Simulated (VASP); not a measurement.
# Ge (P-6m2) in VASP: notebook

Ge is run at these levels: PBE; tasks: single point.

All numbers are computed with VASP 6.6.1; they aren't measurements. Logs are shortened: lines on timing, memory, paths and dates and some standing lists are left out, and cuts for length are marked.

## Step 1: The cell of the first run

It takes space group P-6m2 (No. 187, hexagonal). The conventional cell has a = 4.063 Å, b = 4.063 Å, c = 20.035 Å, α = 90.00°, β = 90.00°, γ = 120.00°. Ge (site symmetry 3m) has 4 Ge at 2.49 to 2.51 Å within 3.3 Å. Within 3.3 Å of Ge (site symmetry 3m) lie 4 Ge at 2.49 to 2.51 Å. Within 3.3 Å of Ge (site symmetry 3m) lie 4 Ge at 2.49 to 2.51 Å. Within 3.3 Å of Ge (site symmetry 3m) lie 4 Ge at 2.49 Å. Ge (site symmetry 3m) has 4 Ge at 2.49 Å within 3.3 Å. Ge (site symmetry 3m) has 4 Ge at 2.49 to 2.51 Å within 3.3 Å.

The cell was generated, and may not be a known phase.

## Step 2: Single point, PBE

Input file INCAR:

```
SYSTEM = Ge
PREC = Accurate ; ENCUT = 520
EDIFF = 1E-6 ; ISMEAR = 0
SIGMA = 0.1 ; LREAL = .FALSE.
LASPH = .TRUE. ; NELM = 60
ALGO = Normal ; ISIF = 2
LWAVE = .FALSE. ; LCHARG = .FALSE.
GGA = PE ; NBANDS = 96
```

Input file KPOINTS:

```
regular mesh
0
G
  6 6 1
  0 0 0
```

Input file POSCAR:

```
Ge
1.0
    4.0632249000      0.0000000000      0.0000000000
   -2.0316124000      3.5188560000      0.0000000000
    0.0000000000      0.0000000000     20.0349342000
Ge
12
Direct
    0.0000000000      0.0000000000      0.6044340000
    0.0000000000      0.0000000000      0.2703420000
    0.6666667000      0.3333333000      0.4374820000
    0.6666667000      0.3333333000      0.7714220000
    0.6666667000      0.3333333000      0.1044770000
    0.3333333000      0.6666667000      0.9373020000
    0.0000000000      0.0000000000      0.3955660000
    0.0000000000      0.0000000000      0.7296580000
    0.6666667000      0.3333333000      0.2285780000
    0.6666667000      0.3333333000      0.5625180000
    0.6666667000      0.3333333000      0.8955230000
    0.3333333000      0.6666667000      0.0626980000
```

Potentials or basis: VASP PAW PBE potentials, release 64 (Ge_d).

The run is started by

```console
cat potpaw_PBE.64/Ge_d/POTCAR > POTCAR
mpirun -np 1 vasp_std > vasp.out
```

OUTCAR:

```text
SYSTEM = Ge
   PREC = Accurate
   ENCUT = 520
   EDIFF = 1E-6
   ISMEAR = 0
   LREAL = .FALSE.
   LASPH = .TRUE.
   NELM = 60
   ISIF = 2
   GGA = PE

 ion  position               nearest neighbor table
   1  0.000  0.000  0.604-  10 2.49  10 2.49  10 2.49   8 2.51
   2  0.000  0.000  0.270-   9 2.49   9 2.49   9 2.49   7 2.51
   3  0.667  0.333  0.437-   7 2.49   7 2.49   7 2.49  10 2.51
   4  0.667  0.333  0.771-  11 2.49   8 2.49   8 2.49   8 2.49
   5  0.667  0.333  0.104-   9 2.49  12 2.49  12 2.49  12 2.49
   6  0.333  0.667  0.937-  11 2.49  11 2.49  11 2.49  12 2.51
   7  0.000  0.000  0.396-   3 2.49   3 2.49   3 2.49   2 2.51
   8  0.000  0.000  0.730-   4 2.49   4 2.49   4 2.49   1 2.51
   9  0.667  0.333  0.229-   5 2.49   2 2.49   2 2.49   2 2.49
  10  0.667  0.333  0.563-   1 2.49   1 2.49   1 2.49   3 2.51
  11  0.667  0.333  0.896-   4 2.49   6 2.49   6 2.49   6 2.49
  12  0.333  0.667  0.063-   5 2.49   5 2.49   5 2.49   6 2.51

  LATTYP: Found a hexagonal cell.
 ALAT       =     4.0632249000
 C/A-ratio  =     4.9307962747

  Lattice vectors:

 A1 = (   4.0632249000,   0.0000000000,   0.0000000000)
 A2 = (  -2.0316124000,   3.5188560000,   0.0000000000)
 A3 = (   0.0000000000,   0.0000000000,  20.0349342000)

Analysis of symmetry for initial positions (statically):
=====================================================================
 Subroutine PRICEL returns:
 Original cell was already a primitive cell.

 Routine SETGRP: Setting up the symmetry group for a
 hexagonal supercell.

 Subroutine GETGRP returns: Found 12 space group operations
 (whereof 12 operations were pure point group operations)
 out of a pool of 24 trial point group operations.

The static configuration has the point symmetry D_3h.

Analysis of symmetry for dynamics (positions and initial velocities):
=====================================================================
 Subroutine PRICEL returns:
 Original cell was already a primitive cell.

 Routine SETGRP: Setting up the symmetry group for a
 hexagonal supercell.

 Subroutine GETGRP returns: Found 12 space group operations
 (whereof 12 operations were pure point group operations)
 out of a pool of 24 trial point group operations.

The dynamic configuration has the point symmetry D_3h.

 Subroutine INISYM returns: Found 12 space group operations
 (whereof 12 operations are pure point group operations),
[... 107 lines left out ...]
   TEBEG  =    0.0;   TEEND  =   0.0 temperature during run
   PSTRESS=    0.0 pullay stress
   NELECT =     168.0000    total number of electrons
   NUPDOWN=      -1.0000    fix difference up-down
   EMIN   =  10.00;   EMAX   =-10.00  energy-range for DOS
   EFERMI =   0.00;   METHOD = LEGACY
   ISMEAR =     0;   SIGMA  =   0.10  broadening in eV -4-tet -1-fermi 0-gaus
   EFERMI_NEDOS =   21; number of points for ismear=-14 and -15
   IALGO  =     38    algorithm
   IMIX   =      4    mixing-type and parameters
     AMIX     =   0.40;   BMIX     =  1.00
     AMIX_MAG =   1.60;   BMIX_MAG =  1.00
  volume/ion in A,a.u.               =      23.87       161.09
  Fermi-wavevector in a.u.,A,eV,Ry     =   1.370328  2.589544 25.549000  1.877799
  Thomas-Fermi vector in A             =   2.496124
   LORBIT       =      0    0 simple, 1 ext, 2 COOP (PROOUT), +10 PAW based schemes
   GGA     = PE    functional components
   LHFCALC =     F    Hartree Fock is set to
   AEXX    =    0.0000 exact exchange contribution
   IVDW    =     0    specifies the selected vdW correction
   LEPSILON=     F    determine dielectric tensor
   LRPA    =     F    only Hartree local field effects (RPA)
 non-spin polarized calculation
 Gauss-broadening in eV      SIGMA  =   0.10
  energy-cutoff  :      520.00
  volume of cell :      286.46
 maximum number of plane-waves:      7743
   NGX = 15   NGY = 15   NGZ = 75

 number of electron     167.9999915 magnetization

 Free energy of the ion-electron system (eV)
  ---------------------------------------------------
  ext. energy  EPLUGINS =         0.00000000
  ---------------------------------------------------
  free energy    TOTEN  =       -53.97496016 eV

  energy without entropy =      -53.97206188  energy(sigma->0) =      -53.97351102

 E-fermi :   4.5059     XC(G=0):  -9.6704

 val. band max:        4.4435030310   @ k =   0.0000   0.0000   0.0000
 cond. band min:       4.5954199652   @ k =   0.0000   0.0000   0.0000
 fundamental gap:      0.1519169342
 Fermi energy:         4.5059181614

 k-point     1 :       0.0000    0.0000    0.0000
  band No.  band energies     occupation
      1     -20.2851      2.00000
      2     -20.2851      2.00000
      3     -20.2775      2.00000
      4     -20.2775      2.00000
      5     -20.2771      2.00000
      6     -20.2771      2.00000
[... 682 lines left out ...]
     95       9.4141      0.00000
     96       9.8422      0.00000

------------------------ aborting loop because EDIFF is reached ----------------------------------------

  FORCE on cell =-STRESS in cart. coord.  units (eV):
  Direction    XX          YY          ZZ          XY          YZ          ZX
  --------------------------------------------------------------------------------------
  -------------------------------------------------------------------------------------
  Total        0.5003432      0.5003432     -0.5753093      0.0000000      0.0000000      0.0000000
  in kB        2.7984549      2.7984549     -3.2177457      0.0000000      0.0000000      0.0000000
  external PRESSURE =       0.7930547 kB  Pullay stress =       0.0000000 kB

 VOLUME and BASIS-vectors are now :
 -----------------------------------------------------------------------------
  energy-cutoff  :      520.00
  volume of cell :      286.46
      direct lattice vectors                 reciprocal lattice vectors
     4.063224900  0.000000000  0.000000000     0.246109931  0.142091631  0.000000000
    -2.031612400  3.518856000  0.000000000     0.000000000  0.284183269  0.000000000
     0.000000000  0.000000000 20.034934200     0.000000000  0.000000000  0.049912817

 POSITION                                       TOTAL-FORCE (eV/Angst)
 -----------------------------------------------------------------------------------
      0.00000      0.00000     12.10980         0.000000     -0.000000      0.021983
      0.00000      0.00000      5.41628        -0.000000     -0.000000      0.029254
      2.03161      1.17295      8.76492         0.000000     -0.000000      0.015957
      2.03161      1.17295     15.45539         0.000000     -0.000000     -0.013937
      2.03161      1.17295      2.09319         0.000000     -0.000000     -0.000294
     -0.00000      2.34590     18.77878         0.000000      0.000000      0.001865
      0.00000      0.00000      7.92514         0.000000     -0.000000     -0.021983
      0.00000      0.00000     14.61865        -0.000000     -0.000000     -0.029254
      2.03161      1.17295      4.57955        -0.000000      0.000000      0.013937
      2.03161      1.17295     11.27001        -0.000000     -0.000000     -0.015957
      2.03161      1.17295     17.94174         0.000000      0.000000      0.000294
     -0.00000      2.34590      1.25615         0.000000     -0.000000     -0.001865
 -----------------------------------------------------------------------------------
    total drift:                               -0.000429      0.000248      0.000000

  FREE ENERGIE OF THE ION-ELECTRON SYSTEM (eV)
  ---------------------------------------------------
  free  energy   TOTEN  =       -53.9749601648 eV

  energy  without entropy=      -53.9720618844  energy(sigma->0) =      -53.97351102
```

OSZICAR:

```text
N       E                     dE             d eps       ncg     rms          rms(c)
DAV:   1     0.241000512406E+04    0.24100E+04   -0.74991E+04  1600   0.479E+03
DAV:   2     0.473100824092E+03   -0.19369E+04   -0.18897E+04  1344   0.127E+03
DAV:   3     0.111985799012E+02   -0.46190E+03   -0.44833E+03  1360   0.302E+02
DAV:   4    -0.512332786266E+02   -0.62432E+02   -0.60614E+02  1520   0.109E+02
DAV:   5    -0.543422352497E+02   -0.31090E+01   -0.30751E+01  1528   0.266E+01    0.755E+00
DAV:   6    -0.541168406706E+02    0.22539E+00   -0.86380E-01  1600   0.438E+00    0.428E+00
DAV:   7    -0.539598500841E+02    0.15699E+00   -0.26968E-01  1512   0.470E+00    0.500E-01
DAV:   8    -0.539693703508E+02   -0.95203E-02   -0.43662E-02  1672   0.445E+00    0.226E-01
DAV:   9    -0.539736438801E+02   -0.42735E-02   -0.11143E-02  2128   0.146E+00    0.101E-01
DAV:  10    -0.539747894017E+02   -0.11455E-02   -0.33525E-03  1464   0.942E-01    0.291E-02
DAV:  11    -0.539748988817E+02   -0.10948E-03   -0.82378E-04  1512   0.732E-01    0.180E-02
DAV:  12    -0.539749484564E+02   -0.49575E-04   -0.38327E-04  1504   0.163E-01    0.977E-03
DAV:  13    -0.539749596526E+02   -0.11196E-04   -0.52162E-05  1480   0.740E-02    0.597E-03
DAV:  14    -0.539749601648E+02   -0.51225E-06   -0.61677E-06  1456   0.111E-01
   1 F= -.53974960E+02 E0= -.53973511E+02  d E =-.289828E-02
```

stdout:

```text
POSCAR found type information on POSCAR Ge
 POSCAR found :  1 types and      12 ions
 scaLAPACK will be used
 LDA part: xc-table for (Slater+PW92), standard interpolation
 POSCAR, INCAR and KPOINTS ok, starting setup
 FFT: planning ... GRIDC
 FFT: planning ... GRID_SOFT
 FFT: planning ... GRID
 WAVECAR not read
 entering main loop
```

Run time: 4.6 min. Hardware: 1 thread of Intel Xeon 8481C, shared host; peak memory 0.43 GiB.

What came out:

```yaml
Free_energy: -53.9750 eV
Pressure: 0.1 GPa
Largest_force: 0.029 eV/Å
Band_gap_on_the_k_mesh: 0.15 eV
```

Forces in eV/Å, atoms in the order of the input:
```
Ge   0.000  0.000  0.022
Ge   0.000  0.000  0.029
Ge   0.000  0.000  0.016
Ge   0.000  0.000 -0.014
Ge   0.000  0.000  0.000
Ge   0.000  0.000  0.002
Ge   0.000  0.000 -0.022
Ge   0.000  0.000 -0.029
Ge   0.000  0.000  0.014
Ge   0.000  0.000 -0.016
Ge   0.000  0.000  0.000
Ge   0.000  0.000 -0.002
```

A k mesh can miss the band edges.

## Step 3: Single point, PBE

Input file INCAR:

```
SYSTEM = Ge
  ALGO = Normal
  EDIFF = 1E-6
  ENCUT = 520
  GGA = PE
  ISIF = 2
  ISMEAR = 0
  LASPH = .True.
  LCHARG = .False.
  LREAL = .False.
  LWAVE = .False.
  NBANDS = 96
  NELM = 80
  PREC = Accurate
  SIGMA = 0.2
```

Input file KPOINTS:

```
k-points
0
Gamma
  6 6 1
  0 0 0
```

Input file POSCAR:

```
Ge
1.0
    4.0632249088     -0.0000000289      0.0000000000
   -2.0316124294      3.5188560068      0.0000000000
    0.0000000000      0.0000000000     20.0349342000
Ge
12
Direct
    0.0000000000      0.0000000000      0.6044340000
    0.0000000000      0.0000000000      0.2703420000
    0.6666666667      0.3333333333      0.4374820000
    0.6666666667      0.3333333333      0.7714220000
    0.6666666667      0.3333333333      0.1044770000
    0.3333333333      0.6666666667      0.9373020000
    0.0000000000      0.0000000000      0.3955660000
    0.0000000000      0.0000000000      0.7296580000
    0.6666666667      0.3333333333      0.2285780000
    0.6666666667      0.3333333333      0.5625180000
    0.6666666667      0.3333333333      0.8955230000
    0.3333333333      0.6666666667      0.0626980000
```

Potentials or basis: VASP PAW PBE potentials, release 64 (Ge_d).

The run is started by

```console
cat potpaw_PBE.64/Ge_d/POTCAR > POTCAR
mpirun -np 1 vasp_std > vasp.out
```

Wall time 4.6 min (1 thread of Intel Xeon 8481C, shared host); peak memory 0.43 GiB.

The run converged. Its results:

```yaml
Free_energy: -53.9797 eV
Pressure: 0.1 GPa
Largest_force: 0.023 eV/Å
Band_gap_on_the_k_mesh: 0.15 eV
```

Forces on the atoms (eV/Å):
```
Ge   0.000  0.000  0.012
Ge   0.000  0.000  0.018
Ge   0.000  0.000  0.004
Ge   0.000  0.000 -0.023
Ge   0.000  0.000 -0.016
Ge   0.000  0.000 -0.015
Ge   0.000  0.000 -0.012
Ge   0.000  0.000 -0.018
Ge   0.000  0.000  0.023
Ge   0.000  0.000 -0.004
Ge   0.000  0.000  0.016
Ge   0.000  0.000  0.015
```

Stress tensor (GPa, compression positive):
```
 0.28  0.00  0.00
 0.00  0.28  0.00
 0.00  0.00 -0.30
```

Levels at points of the mesh, in eV from the valence-band top:
| k point | band 80 | band 81 | band 82 | band 83 | band 84 | band 85 | band 86 | band 87 | band 88 | band 89 |
| --- | --- | --- | --- | --- | --- | --- | --- | --- | --- | --- |
| (0.00, 0.00, 0.00) | -0.35 | -0.35 | -0.33 | -0.07 | 0.00 | 0.15 | 0.15 | 0.22 | 0.30 | 0.94 |
| (0.50, 0.00, 0.00) | -2.12 | -2.00 | -1.79 | -1.79 | -1.28 | 0.58 | 0.68 | 0.74 | 0.77 | 0.99 |

A k mesh can miss the band edges.
